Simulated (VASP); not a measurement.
Here is a VASP 6.6.1 calculation.

Contents of POSCAR:

```
PbSe
1.0
    0.0000000000      3.0889947910      3.0889947910
    3.0889947910      0.0000000000      3.0889947910
    3.0889947910      3.0889947910      0.0000000000
Pb Se
1 1
Direct
    0.5000000000      0.5000000000      0.5000000000
    0.0323729908      0.0323729908     -0.0323729908
```

INCAR.step1

```
SYSTEM = PbSe
PREC = Accurate
ENCUT = 520
ISMEAR = 0
SIGMA = 0.05
LREAL = .FALSE.
LASPH = .TRUE.
NELM = 60
NBANDS = 17
GGA = PE
ALGO = Normal
EDIFF = 1E-4
LWAVE = .TRUE.
LCHARG = .FALSE.
```

INCAR.step2

```
SYSTEM = PbSe
PREC = Accurate
ENCUT = 520
EDIFF = 1E-6
ISMEAR = 0
SIGMA = 0.05
LREAL = .FALSE.
LASPH = .TRUE.
NELM = 60
ALGO = Normal
ISIF = 2
LWAVE = .FALSE.
LCHARG = .FALSE.
METAGGA = R2SCAN
LMIXTAU = .TRUE.
NBANDS = 17
ISTART = 1
```

Contents of KPOINTS:

```
regular mesh
0
G
  10 10 10
  0 0 0
```

Potentials or basis: VASP PAW PBE potentials, release 64 (Pb_d, Se).

Launch:

```console
$ cat potpaw_PBE.64/Pb_d/POTCAR potpaw_PBE.64/Se/POTCAR > POTCAR
$ cp INCAR.step1 INCAR
$ mpirun -np 1 vasp_std > vasp.out
$ cp INCAR.step2 INCAR
$ mpirun -np 1 vasp_std > vasp.out
```

Estimate the pressure.

0.6 GPa.

Predict the band gap on the k mesh.

0.91 eV.

Predict the largest force.

0.147 eV/Å.

Forces on the atoms (eV/Å):
```
Pb   0.000  0.000  0.147
Se   0.000  0.000 -0.147
```

Caveat: the cell differs from its parent crystal (atom 2 (Se) moved 0.2 Å along z); the PAW data sets were made with another functional, which shifts forces and pressure a little; spin-orbit coupling is left out, which moves the levels of the heavy elements. A k mesh can miss the band edges.

Run time: the r2SCAN single point behind this (2 atoms in its input) took 1.8 min of wall time on one MPI rank of Intel Xeon 6975P-C (Granite Rapids). The host was shared with other jobs, which can slow a run.
